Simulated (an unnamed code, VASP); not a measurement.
## Al4O in VASP and in the unnamed code

File INCAR:

```
SYSTEM = Al4O
  PREC = Accurate
  ENCUT = 520
  EDIFF = 1E-7
  ISMEAR = 0
  SIGMA = 0.1
  LREAL = .False.
  LASPH = .True.
  NELM = 150
  ALGO = Normal
  ISIF = 2
  LWAVE = .False.
  LCHARG = .False.
  ISPIN = 2
  MAGMOM = 0 0 0 0 0 0 0 0 1 1
  LORBIT = 11
  GGA = PE
  NBANDS = 33
```

KPOINTS

```
regular mesh
0
Gamma
  4 4 2
  0 0 0
```

Contents of POSCAR:

```
Al4O
1.0
    4.5929125136     -2.7847352432      0.0000000000
    4.5929125136      2.7847352432      0.0000000000
   -1.5878006033      0.0000000000      8.0937368467
Al O
8 2
Direct
    0.4641786017      0.9558032991      0.6777917887
    0.5399345795      0.0656899880      0.3786731056
    0.9558032991      0.4641786017      0.6777917887
    0.0656899880      0.5399345795      0.3786731056
    0.4555950416      0.4555950416      0.6745645318
    0.5644131860      0.5644131860      0.3879512249
    0.9798054023      0.9798054023      0.7982160681
    0.0586430005      0.0586430005      0.2189230492
    0.0291451798      0.0291451798      0.0093113315
    0.8862903246      0.8862903246      0.2978872223
```

Input for the unnamed code:

```yaml
crystal:
  lattice:
    - [4.5929125136, -2.7847352432, 0.0]
    - [4.5929125136, 2.7847352432, 0.0]
    - [-1.5878006033, 0.0, 8.0937368467]
  atoms:
    - { symbol: Al, position: [0.4641786017, 0.9558032991, 0.6777917887] }
    - { symbol: Al, position: [0.5399345795, 0.065689988, 0.3786731056] }
    - { symbol: Al, position: [0.9558032991, 0.4641786017, 0.6777917887] }
    - { symbol: Al, position: [0.065689988, 0.5399345795, 0.3786731056] }
    - { symbol: Al, position: [0.4555950416, 0.4555950416, 0.6745645318] }
    - { symbol: Al, position: [0.564413186, 0.564413186, 0.3879512249] }
    - { symbol: Al, position: [0.9798054023, 0.9798054023, 0.7982160681] }
    - { symbol: Al, position: [0.0586430005, 0.0586430005, 0.2189230492] }
    - { symbol: O, position: [0.0291451798, 0.0291451798, 0.0093113315], spin: 1.0 }
    - { symbol: O, position: [0.8862903246, 0.8862903246, 0.2978872223], spin: 1.0 }
basis:
  ecutwfc: 420
kpoints:
  mp_grid: { grid: [4, 4, 2] }
hamiltonian:
  xc: pbe
scf:
  occupations: { method: gaussian, width: 0.1 }
  lower_state_search: "off"
output:
  forces: true
  stress: true
  eigenvalues: true
  populations: true
magnetization:
  spin_polarized: true
```

Change from the starting cell: the structure that the rattled cell fell into.

Alike in both runs: task single point; functional PBE; k mesh 4 × 4 × 2; occupations gaussian, width 0.1 eV; collinear spin.

```csv
,VASP,unnamed code
version,VASP 6.6.1,unnamed code
potentials or method,"VASP PAW PBE potentials, release 64 (Al, O), cutoff 520 eV","scalar-relativistic, plane waves, PAW"
valence electrons in the cell,36,36
```

The unnamed code gave:

* gap on the k mesh at the Fermi level (eV): none
* pressure (GPa): 0.1
* traceless stress, the component that is largest in VASP (GPa): 0.66
* rms of the force components (eV/Å): 0.064
* net moment per atom (μB): 0.00

Q: Estimate VASP's values.

A: gap on the k mesh at the Fermi level (eV): none; pressure (GPa): 0.1; traceless stress, the component that is largest in VASP (GPa): 0.61; rms of the force components (eV/Å): 0.065; net moment per atom (μB): 0.00.

Atom by atom the forces differ by 0.008 eV/Å (rms over components). A gap of «none» marks a metal or a gap that the smearing closes. The functional is the same, so the differences come from potentials, cutoffs and numerics. The unnamed code's warnings: seeded moment not kept.

The k mesh is coarse, so the values compare programs but aren't converged.

Cost of the runs:

- unnamed code: 7.5 s of wall time on 1 thread of an AMD EPYC 9R45 (Zen 5), started by `dft run input.yaml --threads 1 --pin off --max-ram 2560MiB --backend cpu --events-out ev --progress --plain --runs-dir out`.

Each time is that of a single run on a host shared with other jobs, which can slow it. A run may also have computed things that aren't shown. The unnamed code was a development build.
